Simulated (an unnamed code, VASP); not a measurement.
# Sc2BiF6 in VASP and in the unnamed code

```
CELL_PARAMETERS angstrom
4.10011 0.00000 0.00000
0.00000 4.10011 0.00000
0.00000 0.00000 8.20023
ATOMIC_POSITIONS crystal
Sc 0.50000 0.50000 0.25000
Sc 0.50000 0.50000 0.75000
Bi 0.00000 0.00000 0.00000
F 0.50000 0.00000 0.00000
F 0.50000 0.00000 0.50000
F 0.00000 0.50000 0.00000
F 0.00000 0.50000 0.50000
F 0.00000 0.00000 0.25000
F 0.00000 0.00000 0.75000
```

Change from the starting cell: ordered vacancies on the cation sites of perovskite (P4/mmm, No. 123).

Alike in both runs: task relaxation of cell and atoms; functional PBE; k mesh 4 × 4 × 2; occupations gaussian, width 0.1 eV; no spin polarisation.

```csv
,VASP,unnamed code
version,VASP 6.6.1,unnamed code
potentials or method,"VASP PAW PBE potentials, release 64 (Sc_sv, Bi_d, F)","scalar-relativistic, plane waves, PAW"
plane-wave cutoff (eV),600,420
valence electrons in the cell,79,79
```

The unnamed code gave:

```
gap on the k mesh at the Fermi level, each at its own relaxed structure (eV)  : none
relaxed volume (Å³/atom)                                                      : 18.83
relaxed length of the cell vector where the two differ most in proportion (Å) : 9.152
```

Problem. What did VASP give for the same quantities?

Solution. gap on the k mesh at the Fermi level, each at its own relaxed structure (eV): none; relaxed volume (Å³/atom): 18.76; relaxed length of the cell vector where the two differ most in proportion (Å): 9.121.

A gap of «none» marks a metal or a gap that the smearing closes.

The k mesh is coarse, so the values compare programs but aren't converged. Neither program's run includes spin-orbit coupling. Noted on VASP's run: the volume moved by over 15 %.

Run times:

- unnamed code: 107 s of wall time on 1 thread of an Intel Xeon at 2.7 GHz, started by `dft run input.yaml --threads 1 --pin off --max-ram 2560MiB --backend cpu --events-out ev --progress --plain --runs-dir out`.

Each run was timed once on a shared host, so it is rough. The unnamed code's time covers its whole relaxation, of 13 steps. The unnamed code was a development build.
